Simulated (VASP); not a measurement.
# TePdS in VASP: further runs, part 2 of 2

VASP 6.6.1. Earlier steps stand in the parts before.

## Step 4: Relaxation of cell and atoms, LDA

This run uses another cell than the first one.

INCAR

```
ALGO = Normal ; DIPOL = 0.5 0.5 0.298
EDIFF = 1E-7 ; EDIFFG = -0.005
ENCUT = 500 ; GGA_COMPAT = False
IBRION = 2 ; IDIPOL = 3
ISIF = 3 ; ISMEAR = -1
LASPH = True ; LATTICE_CONSTRAINTS = .TRUE. .TRUE. .FALSE.
LCHARG = False ; LDIPOL = True
LREAL = False ; LWAVE = False
NELM = 120 ; NELMDL = -8
NELMIN = 4 ; NSW = 80
PREC = Accurate ; SIGMA = 0.02
```

KPOINTS

```
k-points
0
Gamma
  12 12 1
```

POSCAR

```
TePdS
1.0
    3.8001845697      0.0000000000      0.0000000000
   -1.9000922849      3.2910563765      0.0000000000
    0.0000000000      0.0000000000     30.1798613056
Pd S Te
1 1 1
Direct
    0.0000000000      0.0000000000      0.3012841434
    0.3333333333      0.6666666667      0.3400539921
    0.6666666667      0.3333333333      0.2532981827
```

Potentials or basis: VASP PAW LDA potentials, release 64 (Pd, S, Te).

The run is started by

```
$ cat potpaw_LDA.64/Pd/POTCAR potpaw_LDA.64/S/POTCAR potpaw_LDA.64/Te/POTCAR > POTCAR
$ mpirun -np 1 vasp_std > vasp.out
```

OUTCAR:

```text
EDIFF = 1E-7
   EDIFFG = -0.005
   ENCUT = 500
   IBRION = 2
   ISIF = 3
   ISMEAR = -1
   LASPH = True
   LREAL = False
   NELM = 120
   NELMDL = -8
   NELMIN = 4
   NSW = 80
   PREC = Accurate

 ion  position               nearest neighbor table
   1  0.000  0.000  0.301-   2 2.49   2 2.49   2 2.49   3 2.63   3 2.63   3 2.63
   2  0.333  0.667  0.340-   1 2.49   1 2.49   1 2.49
   3  0.667  0.333  0.253-   1 2.63   1 2.63   1 2.63

  LATTYP: Found a hexagonal cell.
 ALAT       =     3.8001845697
 C/A-ratio  =     7.9416830294

  Lattice vectors:

 A1 = (   3.8001845697,   0.0000000000,   0.0000000000)
 A2 = (  -1.9000922849,   3.2910563765,   0.0000000000)
 A3 = (   0.0000000000,   0.0000000000,  30.1798613056)

Analysis of symmetry for initial positions (statically):
=====================================================================
 Subroutine PRICEL returns:
 Original cell was already a primitive cell.

 Routine SETGRP: Setting up the symmetry group for a
 hexagonal supercell.

 Subroutine GETGRP returns: Found  6 space group operations
 (whereof  6 operations were pure point group operations)
 out of a pool of 24 trial point group operations.

The static configuration has the point symmetry C_3v.

Analysis of symmetry for dynamics (positions and initial velocities):
=====================================================================
 Subroutine PRICEL returns:
 Original cell was already a primitive cell.

 Routine SETGRP: Setting up the symmetry group for a
 hexagonal supercell.

 Subroutine GETGRP returns: Found  6 space group operations
 (whereof  6 operations were pure point group operations)
 out of a pool of 24 trial point group operations.

The dynamic configuration has the point symmetry C_3v.

 Subroutine INISYM returns: Found  6 space group operations
 (whereof  6 operations are pure point group operations),
 and found     1 'primitive' translations

----------------------------------------------------------------------------------------

                                     Primitive cell

  volume of cell :     377.4481

  direct lattice vectors                    reciprocal lattice vectors
     3.800184570  0.000000000  0.000000000     0.263145114  0.151926902  0.000000000
    -1.900092285  3.291056376  0.000000000     0.000000000  0.303853804  0.000000000
     0.000000000  0.000000000 30.179861306     0.000000000  0.000000000  0.033134678

  length of vectors
     3.800184570  3.800184570 30.179861306     0.303853804  0.303853804  0.033134678

  position of ions in fractional coordinates (direct lattice)
     0.000000000  0.000000000  0.301284143
     0.333333333  0.666666667  0.340053992
     0.666666667  0.333333333  0.253298183

  ion indices of the primitive-cell ions
   primitive index   ion index
                 1           1
                 2           2
                 3           3

----------------------------------------------------------------------------------------

 KPOINTS: k-points

Automatic generation of k-mesh.
 Grid dimensions read from file:
 generate k-points for:   12   12    1
[... 52 lines left out ...]
   ISPIN  =      1    spin polarized calculation?
   LNONCOLLINEAR =      F non collinear calculations
   LSORBIT =      F    spin-orbit coupling
   LASPH  =      T    aspherical Exc in radial PAW
   ENCUT  =  500.0 eV  36.75 Ry    6.06 a.u.   6.93  6.93 55.02*2*pi/ulx,y,z
   NELM   =    120;   NELMIN=  4; NELMDL= -8     # of ELM steps
   EDIFF  = 0.1E-06   stopping-criterion for ELM
   LREAL  =      F    real-space projection
   EDIFFG = -.5E-02   stopping-criterion for IOM
   NSW    =     80    number of steps for IOM
   IBRION =      2    ionic relax: 0-MD 1-quasi-New 2-CG
   NFREE  =      1    steps in history (QN), initial steepest desc. (CG)
   ISIF   =      3    stress and relaxation
   ISYM   =      2    0-nonsym 1-usesym 2-fastsym
   POTIM  = 0.5000    time-step for ionic-motion
   TEBEG  =    0.0;   TEEND  =   0.0 temperature during run
   PSTRESS=    0.0 pullay stress
   NELECT =      22.0000    total number of electrons
   NUPDOWN=      -1.0000    fix difference up-down
   EMIN   =  10.00;   EMAX   =-10.00  energy-range for DOS
   EFERMI =   0.00;   METHOD = LEGACY
   ISMEAR =    -1;   SIGMA  =   0.02  broadening in eV -4-tet -1-fermi 0-gaus
   EFERMI_NEDOS =   21; number of points for ismear=-14 and -15
   IALGO  =     38    algorithm
   IMIX   =      4    mixing-type and parameters
     AMIX     =   0.40;   BMIX     =  1.00
     AMIX_MAG =   1.60;   BMIX_MAG =  1.00
  volume/ion in A,a.u.               =     125.82       849.05
  Fermi-wavevector in a.u.,A,eV,Ry     =   0.634741  1.199487  5.481737  0.402896
  Thomas-Fermi vector in A             =   1.698839
   LORBIT       =      0    0 simple, 1 ext, 2 COOP (PROOUT), +10 PAW based schemes
   GGA     = CA    functional components
   LHFCALC =     F    Hartree Fock is set to
   AEXX    =    0.0000 exact exchange contribution
   IVDW    =     0    specifies the selected vdW correction
   LEPSILON=     F    determine dielectric tensor
   LRPA    =     F    only Hartree local field effects (RPA)
 conjugate gradient relaxation of ions
 non-spin polarized calculation
  energy-cutoff  :      500.00
  volume of cell :      377.45
 maximum number of plane-waves:      9613
 NGX is ok and might be reduce to    28
   NGX = 13   NGY = 13   NGZ =111

--------------------------------------- Ionic step        1  -------------------------------------------

 number of electron      22.0000002 magnetization

 Free energy of the ion-electron system (eV)
  ---------------------------------------------------
  ext. energy  EPLUGINS =         0.00000000
  ---------------------------------------------------
  free energy    TOTEN  =       -15.28391612 eV

  energy without entropy =      -15.28391565  energy(sigma->0) =      -15.28391588

------------------------ aborting loop because EDIFF is reached ----------------------------------------

  FORCE on cell =-STRESS in cart. coord.  units (eV):
  Direction    XX          YY          ZZ          XY          YZ          ZX
  --------------------------------------------------------------------------------------
  -------------------------------------------------------------------------------------
  Total       -2.7881716     -2.7881716     -1.7601288      0.0000000     -0.0000000     -0.0000000
  in kB      -11.8351243    -11.8351243     -7.4713277      0.0000000     -0.0000000     -0.0000000
  external PRESSURE =     -10.3805255 kB  Pullay stress =       0.0000000 kB
[... 246 lines left out ...]
--------------------------------------- Ionic step        8  -------------------------------------------

 number of electron      21.9999995 magnetization

 dipolmoment           0.000000      0.000000      0.093790 electrons x Angstroem

 Free energy of the ion-electron system (eV)
  ---------------------------------------------------
  ext. energy  EPLUGINS =         0.00000000
  ---------------------------------------------------
  free energy    TOTEN  =       -15.36384755 eV

  energy without entropy =      -15.36384426  energy(sigma->0) =      -15.36384590

 E-fermi :  -3.1524     XC(G=0):  -2.3247

 val. band max:       -3.3169467331   @ k =   0.0000   0.0000   0.0000
 cond. band min:      -2.9899853357   @ k =   0.3333   0.3333   0.0000
 fundamental gap:      0.3269613974
 Fermi energy:        -3.1524421391

 k-point     1 :       0.0000    0.0000    0.0000
  band No.  band energies     occupation
      1     -16.8238      2.00000
      2     -14.8931      2.00000
      3      -8.7240      2.00000
      4      -8.7240      2.00000
      5      -8.5618      2.00000
      6      -6.8419      2.00000
      7      -6.8419      2.00000
      8      -5.2614      2.00000
      9      -3.9274      2.00000
     10      -3.3169      1.99946
     11      -3.3169      1.99946
     12      -0.9348      0.00000
     13      -0.9348      0.00000
     14       0.6931      0.00000
[... 313 lines left out ...]
      4      -8.3278      2.00000
      5      -8.3201      2.00000
      6      -7.2788      2.00000
      7      -7.0416      2.00000
      8      -6.7242      2.00000
      9      -5.6488      2.00000
     10      -5.2267      2.00000
     11      -4.8481      2.00000
     12      -2.9900      0.00059
     13      -1.7846      0.00000
     14       2.3489      0.00000
     15       3.4548      0.00000

------------------------ aborting loop because EDIFF is reached ----------------------------------------

 vacuum level on the upper side and lower side of the slab       (xc-potential included)         0.663        -0.722

  FORCE on cell =-STRESS in cart. coord.  units (eV):
  Direction    XX          YY          ZZ          XY          YZ          ZX
  --------------------------------------------------------------------------------------
  -------------------------------------------------------------------------------------
  Total       -0.0058853     -0.0058853     -0.0080654      0.0000000      0.0000000     -0.0000000
  in kB       -0.0262045     -0.0262045     -0.0359110      0.0000000      0.0000000     -0.0000000
  external PRESSURE =      -0.0294400 kB  Pullay stress =       0.0000000 kB
[... 18 lines left out ...]
  FREE ENERGIE OF THE ION-ELECTRON SYSTEM (eV)
  ---------------------------------------------------
  free  energy   TOTEN  =       -15.3638475472 eV

  energy  without entropy=      -15.3638442588  energy(sigma->0) =      -15.36384590

 reached required accuracy - stopping structural energy minimisation

 vacuum level on the upper side and lower side of the slab         2.903         1.492
```

OSZICAR:

```text
N       E                     dE             d eps       ncg     rms          rms(c)
DAV:   1     0.170288037975E+03    0.17029E+03   -0.67763E+03   570   0.997E+02
DAV:   2     0.291376379679E+01   -0.16737E+03   -0.16159E+03   968   0.172E+02
DAV:   3    -0.158704641150E+02   -0.18784E+02   -0.18576E+02   703   0.742E+01
[... 122 lines left out ...]
DAV:   3    -0.153638493411E+02    0.12177E-04   -0.49289E-05   619   0.831E-02    0.114E-02
DAV:   4    -0.153638477632E+02    0.15779E-05   -0.97832E-06   640   0.175E-02    0.468E-03
DAV:   5    -0.153638476328E+02    0.13045E-06   -0.31139E-06   668   0.138E-02    0.345E-03
DAV:   6    -0.153638475566E+02    0.76152E-07   -0.14925E-06   529   0.592E-03    0.245E-03
DAV:   7    -0.153638475472E+02    0.93671E-08   -0.40144E-07   474   0.445E-03
   8 F= -.15363848E+02 E0= -.15363846E+02  d E =-.103448E-04
```

CONTCAR:

```text
TePdS
   1.00000000000000
     3.7104777350978879    0.0000000000013644    0.0000000000000000
    -1.8552388675965819    3.2133679788358274    0.0000000000000000
     0.0000000000000000    0.0000000000000000   30.1798613055999994
  Pd              S               Te
     1     1     1
Direct
     0.0000000000000000    0.0000000000000000    0.3013885031792617
     0.3333333332999970    0.6666666667000030    0.3394438014502348
     0.6666666667000030    0.3333333332999970    0.2538040135705034

  0.00000000E+00  0.00000000E+00  0.00000000E+00
  0.00000000E+00  0.00000000E+00  0.00000000E+00
  0.00000000E+00  0.00000000E+00  0.00000000E+00
```

Wall time 15 min (1 thread of AMD EPYC 7R43 (Zen 3), shared host); peak memory 0.42 GiB.

Results:

* Free energy: -15.3638 eV
* Relaxed cell: a = 3.710 Å, b = 3.710 Å, c = 30.180 Å, α = 90.00°, β = 90.00°, γ = 120.00°
* Space group after relaxing (to 0.1 Å): P3m1 (No. 156)
* Energy gained by relaxing: 26.6 meV/atom
* Ionic steps: 8
* Band gap on the k mesh: 0.33 eV (least direct gap 0.97 eV)

Forces in eV/Å, atoms in the order of the input:
```
Pd   0.000  0.000  0.001
S    0.000  0.000  0.002
Te   0.000  0.000 -0.002
```

The path:
```csv
step,energy change (eV),largest force (eV/Å),pressure (GPa),volume (Å³)
1,0.0000,0.7153,-1.04,377.45
2,-0.0003,0.9648,1.27,344.36
3,-0.0794,0.1208,-0.02,360.22
4,-0.0794,0.1259,0.01,359.87
5,-0.0799,0.0155,0.01,359.67
6,-0.0799,0.0124,0.01,359.66
7,-0.0799,0.0067,-0.01,360.00
8,-0.0799,0.0025,0.00,359.84
```

Final structure:
```cif
data_structure
_symmetry_space_group_name_H-M 'P 1'
_symmetry_Int_Tables_number 1
_cell_length_a 3.7105
_cell_length_b 3.7105
_cell_length_c 30.1799
_cell_angle_alpha 90.000
_cell_angle_beta 90.000
_cell_angle_gamma 120.000
_cell_volume 359.84
loop_
_atom_site_label
_atom_site_type_symbol
_atom_site_fract_x
_atom_site_fract_y
_atom_site_fract_z
_atom_site_occupancy
Pd1 Pd 0.00000 0.00000 0.30139 1
S1 S 0.33333 0.66667 0.33944 1
Te1 Te 0.66667 0.33333 0.25380 1
```

Levels at points of the mesh, in eV from the valence-band top:
```tsv
k point	band 8	band 9	band 10	band 11	band 12	band 13	band 14	band 15
(0.00, 0.00, 0.00)	-1.94	-0.61	0.00	0.00	2.38	2.38	4.01	4.97
(0.50, 0.00, 0.00)	-3.07	-2.51	-2.01	-1.49	1.50	1.96	4.39	5.54
```

Caveat: the relaxation moved the vacuum too, so the length across it says nothing of the material; spin-orbit coupling is left out, which moves the levels of the heavy elements.

## Step 5: Summary

| level | potentials or basis | cell | gap on the mesh (eV) | relaxed volume (Å³/atom) |
| --- | --- | --- | --- | --- |
| PBE | VASP PAW PBE potentials, release 64 (Pd, S, Te) | relaxed from a = 3.925, b = 3.925, c = 18.000 Å, angles 90.0, 90.0, 120.0°, 3 atoms, atomic positions A | 0.44 | 74.97 |
| PBEsol | VASP PAW PBE potentials, release 64 (Pd, S, Te) | relaxed from a = 3.800, b = 3.800, c = 30.180 Å, angles 90.0, 90.0, 120.0°, 3 atoms, atomic positions B | 0.36 | 121.86 |
| LDA | VASP PAW LDA potentials, release 64 (Pd, S, Te) | relaxed from a = 3.800, b = 3.800, c = 30.180 Å, angles 90.0, 90.0, 120.0°, 3 atoms, atomic positions B | 0.33 | 119.95 |

Alike in all rows: task relaxation of cell and atoms; no spin polarisation; k mesh 12 × 12 × 1; cutoff (eV) 500; smearing fermi-dirac 0.02 eV.

Caveats: the relaxation moved the vacuum too, so the length across it says nothing of the material; spin-orbit coupling is left out, which moves the levels of the heavy elements; the PAW data sets were made with another functional, which shifts forces and pressure a little (at least some runs).

Total energies depend on the potentials used, so only differences within one code and one set of settings carry meaning.
